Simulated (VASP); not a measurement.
# ZnO (Pm-3m) in VASP: single point with r2SCAN+rVV10

Aim: the single point of ZnO with r2SCAN+rVV10.

Everything below comes from runs of VASP 6.6.1. Logs are shortened: lines on timing, memory, paths and dates and some standing lists are left out, and cuts for length are marked.

## Step 1: The cell of the first run

The structure is cubic, space group Pm-3m (No. 221). The conventional cell has a = 2.637 Å, b = 2.637 Å, c = 2.637 Å, α = 90.00°, β = 90.00°, γ = 90.00°. Within 3.0 Å of Zn (site symmetry m-3m) lie 8 O at 2.28 Å and 6 Zn at 2.64 Å. O (site symmetry m-3m) has 8 Zn at 2.28 Å and 6 O at 2.64 Å within 3.0 Å.

## Step 2: Single point, r2SCAN+rVV10

Input file POSCAR:

```
ZnO
1.0
    2.6373700361      0.0000000000      0.0000000000
    0.0000000000      2.6373700361      0.0000000000
    0.0000000000      0.0000000000      2.6373700361
Zn O
1 1
Direct
    0.0000000000      0.0000000000      0.0000000000
    0.5000000000      0.5000000000      0.5000000000
```

Input file INCAR.step1:

```
SYSTEM = ZnO
ALGO = Normal
EDIFF = 1E-5
ENCUT = 1480
GGA = PE
GGA_COMPAT = .False.
ISMEAR = -1
LASPH = .True.
LCHARG = .False.
LREAL = .False.
LWAVE = .True.
NBANDS = 16
NELM = 120
PREC = Accurate
SIGMA = 0.03
```

Input file INCAR.step2:

```
SYSTEM = ZnO
ALGO = Normal
BPARAM = 11.95
CPARAM = 0.0093
EDIFF = 1E-6
ENCUT = 1480
GGA_COMPAT = .False.
ISIF = 2
ISMEAR = -1
ISTART = 1
IVDW_NL = 2
LASPH = .True.
LCHARG = .False.
LMIXTAU = .True.
LREAL = .False.
LUSE_VDW = .True.
LWAVE = .False.
METAGGA = R2SCAN
NBANDS = 16
NELM = 120
PREC = Accurate
SIGMA = 0.03
```

Input file KPOINTS:

```
k-points
0
Gamma
  10 10 10
  0 0 0
```

Potentials or basis: VASP PAW PBE potentials, release 64 (Zn, O_h).

Started as:

```
cat potpaw_PBE.64/Zn/POTCAR potpaw_PBE.64/O_h/POTCAR > POTCAR
cp INCAR.step1 INCAR
mpirun -np 1 vasp_std > vasp.out
cp INCAR.step2 INCAR
mpirun -np 1 vasp_std > vasp.out
```

OUTCAR:

```text
SYSTEM = ZnO
   BPARAM = 11.95
   EDIFF = 1E-6
   ENCUT = 1480
   ISIF = 2
   ISMEAR = -1
   ISTART = 1
   IVDW_NL = 2
   LASPH = .True.
   LREAL = .False.
   METAGGA = R2SCAN
   NELM = 120
   PREC = Accurate

 ion  position               nearest neighbor table
   1  0.000  0.000  0.000-   2 2.28   2 2.28   2 2.28   2 2.28   2 2.28   2 2.28   2 2.28   2 2.28

   2  0.500  0.500  0.500-   1 2.28   1 2.28   1 2.28   1 2.28   1 2.28   1 2.28   1 2.28   1 2.28

  LATTYP: Found a simple cubic cell.
 ALAT       =     2.6373700361

  Lattice vectors:

 A1 = (   2.6373700361,   0.0000000000,   0.0000000000)
 A2 = (   0.0000000000,   2.6373700361,   0.0000000000)
 A3 = (   0.0000000000,   0.0000000000,   2.6373700361)

Analysis of symmetry for initial positions (statically):
=====================================================================
 Subroutine PRICEL returns:
 Original cell was already a primitive cell.

 Routine SETGRP: Setting up the symmetry group for a
 simple cubic supercell.

 Subroutine GETGRP returns: Found 48 space group operations
 (whereof 48 operations were pure point group operations)
 out of a pool of 48 trial point group operations.

The static configuration has the point symmetry O_h .

Analysis of symmetry for dynamics (positions and initial velocities):
=====================================================================
 Subroutine PRICEL returns:
 Original cell was already a primitive cell.

 Routine SETGRP: Setting up the symmetry group for a
 simple cubic supercell.

 Subroutine GETGRP returns: Found 48 space group operations
 (whereof 48 operations were pure point group operations)
 out of a pool of 48 trial point group operations.

The dynamic configuration has the point symmetry O_h .

 Subroutine INISYM returns: Found 48 space group operations
 (whereof 48 operations are pure point group operations),
 and found     1 'primitive' translations

----------------------------------------------------------------------------------------

                                     Primitive cell

  volume of cell :      18.3448

  direct lattice vectors                    reciprocal lattice vectors
     2.637370036  0.000000000  0.000000000     0.379165603  0.000000000  0.000000000
     0.000000000  2.637370036  0.000000000     0.000000000  0.379165603  0.000000000
     0.000000000  0.000000000  2.637370036     0.000000000  0.000000000  0.379165603

  length of vectors
     2.637370036  2.637370036  2.637370036     0.379165603  0.379165603  0.379165603

  position of ions in fractional coordinates (direct lattice)
     0.000000000  0.000000000  0.000000000
     0.500000000  0.500000000  0.500000000

  ion indices of the primitive-cell ions
   primitive index   ion index
                 1           1
                 2           2

----------------------------------------------------------------------------------------

 KPOINTS: k-points

Automatic generation of k-mesh.
 Grid dimensions read from file:
 generate k-points for:   10   10   10

 Generating k-lattice:

  Cartesian coordinates                     Fractional coordinates (reciprocal lattice)
     0.037916560  0.000000000  0.000000000     0.100000000  0.000000000  0.000000000
     0.000000000  0.037916560  0.000000000     0.000000000  0.100000000  0.000000000
     0.000000000  0.000000000  0.037916560     0.000000000  0.000000000  0.100000000

  Length of vectors
     0.037916560  0.037916560  0.037916560

  Shift w.r.t. Gamma in fractional coordinates (k-lattice)
     0.000000000  0.000000000  0.000000000

 Subroutine IBZKPT returns following result:
 ===========================================

 Found     56 irreducible k-points:

 Following reciprocal coordinates:
            Coordinates               Weight
  0.000000  0.000000  0.000000      1.000000
  0.100000  0.000000  0.000000      6.000000
  0.200000  0.000000  0.000000      6.000000
  0.300000  0.000000  0.000000      6.000000
  0.400000  0.000000  0.000000      6.000000
  0.500000  0.000000  0.000000      3.000000
[... 16 lines left out ...]
  0.200000  0.100000  0.100000     24.000000
  0.300000  0.100000  0.100000     24.000000
 [... further k-points ...]
   k-points           NKPTS =     56   k-points in BZ     NKDIM =     56   number of bands    NBANDS=     16
   number of dos      NEDOS =    301   number of ions     NIONS =      2
   total plane-waves  NPLWV =  46656
   dimension x,y,z NGX =    36 NGY =   36 NGZ =   36
   dimension x,y,z NGXF=    72 NGYF=   72 NGZF=   72
   ions per type =               1   1
   NGX,Y,Z   is equivalent  to a cutoff of  22.69, 22.69, 22.69 a.u.
   NGXF,Y,Z  is equivalent  to a cutoff of  45.39, 45.39, 45.39 a.u.
 SYSTEM =  ZnO
   PREC   = accura    normal or accurate (medium, high low for compatibility)
   ISTART =      1    job   : 0-new  1-cont  2-samecut
   ICHARG =      0    charge: 1-file 2-atom 10-const
   ISPIN  =      1    spin polarized calculation?
   LNONCOLLINEAR =      F non collinear calculations
   LSORBIT =      F    spin-orbit coupling
   LASPH  =      T    aspherical Exc in radial PAW
   ENCUT  = 1480.0 eV 108.78 Ry   10.43 a.u.   8.27  8.27  8.27*2*pi/ulx,y,z
   NELM   =    120;   NELMIN=  2; NELMDL=  0     # of ELM steps
   EDIFF  = 0.1E-05   stopping-criterion for ELM
   LREAL  =      F    real-space projection
   EDIFFG = 0.1E-04   stopping-criterion for IOM
   NSW    =      0    number of steps for IOM
   IBRION =     -1    ionic relax: 0-MD 1-quasi-New 2-CG
   NFREE  =      0    steps in history (QN), initial steepest desc. (CG)
   ISIF   =      2    stress and relaxation
   ISYM   =      2    0-nonsym 1-usesym 2-fastsym
   POTIM  = 0.5000    time-step for ionic-motion
   TEBEG  =    0.0;   TEEND  =   0.0 temperature during run
   PSTRESS=    0.0 pullay stress
   NELECT =      18.0000    total number of electrons
   NUPDOWN=      -1.0000    fix difference up-down
   EMIN   =  10.00;   EMAX   =-10.00  energy-range for DOS
   EFERMI =   0.00;   METHOD = LEGACY
   ISMEAR =    -1;   SIGMA  =   0.03  broadening in eV -4-tet -1-fermi 0-gaus
   EFERMI_NEDOS =   21; number of points for ismear=-14 and -15
   IALGO  =     38    algorithm
   IMIX   =      4    mixing-type and parameters
     AMIX     =   0.40;   BMIX     =  1.00
     AMIX_MAG =   1.60;   BMIX_MAG =  1.00
  volume/ion in A,a.u.               =       9.17        61.90
  Fermi-wavevector in a.u.,A,eV,Ry     =   1.626777  3.074162 36.006489  2.646402
  Thomas-Fermi vector in A             =   2.719680
   LORBIT       =      0    0 simple, 1 ext, 2 COOP (PROOUT), +10 PAW based schemes
   METAGGA = R2SCAN    functional components
   LHFCALC =     F    Hartree Fock is set to
   AEXX    =    0.0000 exact exchange contribution
   IVDW_NL    =     2    kernel type
   BPARAM     =11.9500
   IVDW    =     0    specifies the selected vdW correction
   LEPSILON=     F    determine dielectric tensor
   LRPA    =     F    only Hartree local field effects (RPA)
 non-spin polarized calculation
  energy-cutoff  :     1480.00
  volume of cell :       18.34
 maximum number of plane-waves:      2407
 NGX is ok and might be reduce to    36

 number of electron      17.9999999 magnetization

 Free energy of the ion-electron system (eV)
  ---------------------------------------------------
  ext. energy  EPLUGINS =         0.00000000
  ---------------------------------------------------
  free energy    TOTEN  =       -16.23140616 eV

  energy without entropy =      -16.23113467  energy(sigma->0) =      -16.23127042

 E-fermi :   3.8485     XC(G=0): -13.6658

 val. band max:        3.7666824823   @ k =   0.5000   0.0000   0.0000
 cond. band min:       4.8367519210   @ k =   0.1000   0.0000   0.0000
 fundamental gap:      1.0700694387
 Fermi energy:         3.8484528888

 k-point     1 :       0.0000    0.0000    0.0000
  band No.  band energies     occupation
      1     -16.1074      2.00000
      2      -2.9273      2.00000
      3      -2.9273      2.00000
      4      -1.7565      2.00000
      5      -1.7565      2.00000
      6      -1.7565      2.00000
[... 8 lines left out ...]
     15      23.0794      0.00000
     16      37.6849      0.00000

 k-point     2 :       0.1000    0.0000    0.0000
  band No.  band energies     occupation
      1     -16.0008      2.00000
      2      -2.9137      2.00000
      3      -2.9132      2.00000
      4      -1.8351      2.00000
      5      -1.8351      2.00000
      6      -1.7528      2.00000
[... 8 lines left out ...]
     15      23.9465      0.00000
     16      34.6567      0.00000

 k-point     3 :       0.2000    0.0000    0.0000
  band No.  band energies     occupation
      1     -15.7049      2.00000
      2      -3.0158      2.00000
      3      -2.8763      2.00000
      4      -2.0242      2.00000
      5      -2.0242      2.00000
      6      -1.7430      2.00000
[... 8 lines left out ...]
     15      26.0539      0.00000
     16      31.2383      0.00000

 k-point     4 :       0.3000    0.0000    0.0000
  band No.  band energies     occupation
      1     -15.2985      2.00000
      2      -3.5860      2.00000
      3      -2.8305      2.00000
      4      -2.2322      2.00000
      5      -2.2322      2.00000
      6      -1.7309      2.00000
[... 8 lines left out ...]
     15      28.3108      0.00000
     16      28.9148      0.00000
[... 324 lines left out ...]
 k-point    22 :       0.1000    0.1000    0.1000
  band No.  band energies     occupation
      1     -15.7950      2.00000
      2      -2.8683      2.00000
      3      -2.8683      2.00000
      4      -1.9881      2.00000
      5      -1.8700      2.00000
      6      -1.8700      2.00000
[... 8 lines left out ...]
     15      24.6256      0.00000
     16      32.4083      0.00000

 k-point    23 :       0.2000    0.1000    0.1000
  band No.  band energies     occupation
      1     -15.5137      2.00000
      2      -2.9102      2.00000
      3      -2.8281      2.00000
      4      -2.1295      2.00000
      5      -2.0736      2.00000
      6      -1.8507      2.00000
[... 8 lines left out ...]
     15      26.9164      0.00000
     16      30.6912      0.00000

 k-point    24 :       0.3000    0.1000    0.1000
  band No.  band energies     occupation
      1     -15.1298      2.00000
      2      -3.3892      2.00000
      3      -2.7739      2.00000
      4      -2.2993      2.00000
      5      -2.1885      2.00000
      6      -1.8223      2.00000
[... 8 lines left out ...]
     15      29.4318      0.00000
     16      29.5421      0.00000

 [... further k-points ...]

------------------------ aborting loop because EDIFF is reached ----------------------------------------

  FORCE on cell =-STRESS in cart. coord.  units (eV):
  Direction    XX          YY          ZZ          XY          YZ          ZX
  --------------------------------------------------------------------------------------
  -------------------------------------------------------------------------------------
  Total        0.1449372      0.1449372      0.1449372     -0.0000000     -0.0000000      0.0000000
  in kB       12.6583500     12.6583500     12.6583500     -0.0000000     -0.0000000      0.0000000
  external PRESSURE =      12.6583500 kB  Pullay stress =       0.0000000 kB

 VOLUME and BASIS-vectors are now :
 -----------------------------------------------------------------------------
  energy-cutoff  :     1480.00
  volume of cell :       18.34
      direct lattice vectors                 reciprocal lattice vectors
     2.637370036  0.000000000  0.000000000     0.379165603  0.000000000  0.000000000
     0.000000000  2.637370036  0.000000000     0.000000000  0.379165603  0.000000000
     0.000000000  0.000000000  2.637370036     0.000000000  0.000000000  0.379165603

 POSITION                                       TOTAL-FORCE (eV/Angst)
 -----------------------------------------------------------------------------------
      0.00000      0.00000      0.00000         0.000000      0.000000      0.000000
      1.31869      1.31869      1.31869         0.000000      0.000000      0.000000
 -----------------------------------------------------------------------------------
    total drift:                                0.000000      0.000000      0.000000

  FREE ENERGIE OF THE ION-ELECTRON SYSTEM (eV)
  ---------------------------------------------------
  free  energy   TOTEN  =       -16.2314061624 eV

  energy  without entropy=      -16.2311346705  energy(sigma->0) =      -16.23127042
```

Run time: 3.8 min. Hardware: 1 thread of Intel Xeon Platinum 8488C (Sapphire Rapids), shared host; peak memory 0.43 GiB.

Results:

```
Free energy            : -16.2314 eV
Pressure               : 1.3 GPa
Band gap on the k mesh : zero (bands 9 and 10 overlap by 0.01 eV)
```

Levels at points of the mesh, in eV from the Fermi level:
```tsv
k point	band 7	band 8	band 9	band 10	band 11	band 12
(0.00, 0.00, 0.00)	-1.43	-1.43	-1.43	-0.09	15.12	15.12
(0.50, 0.00, 0.00)	-4.71	-0.08	-0.08	6.02	7.57	16.99
(0.50, 0.50, 0.00)	-5.35	-5.31	-0.28	3.32	11.35	11.35
(0.50, 0.50, 0.50)	-1.56	-1.56	-1.56	6.19	6.19	6.19
```

Caveat: semilocal functionals underestimate gaps, and a narrow one can read as zero; the PAW data sets were made with another functional, which shifts forces and pressure a little.

The gap in the log of VASP goes by the Fermi energy; the results here count the filled bands.